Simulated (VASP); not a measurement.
A run of VASP 6.6.1 is set up as follows.

The input INCAR:

```
SYSTEM = HoAuF4
  ALGO = Normal
  EDIFF = 1E-6
  ENCUT = 600
  GGA = PE
  GGA_COMPAT = .False.
  ISIF = 2
  ISMEAR = 0
  LASPH = .True.
  LCHARG = .False.
  LMAXMIX = 6
  LREAL = .False.
  LWAVE = .False.
  NBANDS = 33
  NELM = 200
  PREC = Accurate
  SIGMA = 0.15
```

File KPOINTS:

```
k-points
0
Gamma
  3 3 2
  0 0 0
```

The input POSCAR:

```
HoAuF4
1.0
    3.9265589543      0.0000000000      0.0000000000
    0.0000000000      3.9265589543      0.0000000000
    0.0000000000      0.0000000000      6.6919042468
Ho Au F
1 1 4
Direct
    0.5000000000      0.5000000000      0.5000000000
    0.5000000000      0.5000000000      0.0000000000
    0.0000000000      0.5000000000      0.0000000000
    0.5000000000      0.0000000000      0.0000000000
    0.0000000000      0.0000000000      0.3293520259
    0.0000000000      0.0000000000      0.6706479741
```

Potentials or basis: VASP PAW PBE potentials, release 64 (Ho_3, Au, F), 4f in core.

The run is started by

```sh
$ cat potpaw_PBE.64/Ho_3/POTCAR potpaw_PBE.64/Au/POTCAR potpaw_PBE.64/F/POTCAR > POTCAR
$ mpirun -np 1 vasp_std > vasp.out
```

Q: What does it give for the band gap on the k mesh?

A: Zero (bands 24 and 25 overlap by 1.79 eV).

Q: Predict the pressure.

A: 0.1 GPa.

Q: Predict the largest force.

A: 0.013 eV/Å.

Stress tensor (GPa, compression positive):
```
-0.04  0.00  0.00
 0.00 -0.04  0.00
 0.00  0.00  0.39
```

Caveat: the k points lie up to 0.53 Å⁻¹ apart, too coarse for converged energies and pressures of a metal; spin-orbit coupling is left out, which moves the levels of the heavy elements; the 4f electrons are frozen in the core, so they carry no moment and show no levels; the run has no spin polarisation. Spin polarisation is off, so any magnetic state and its effect on volume and gap are missing.

Cost: the PBE single point behind this (6 atoms in its input) took 39 s of wall time on one MPI rank of Intel Xeon Platinum 8259CL (Skylake/Cascade Lake). The host was shared, so the time is rough.
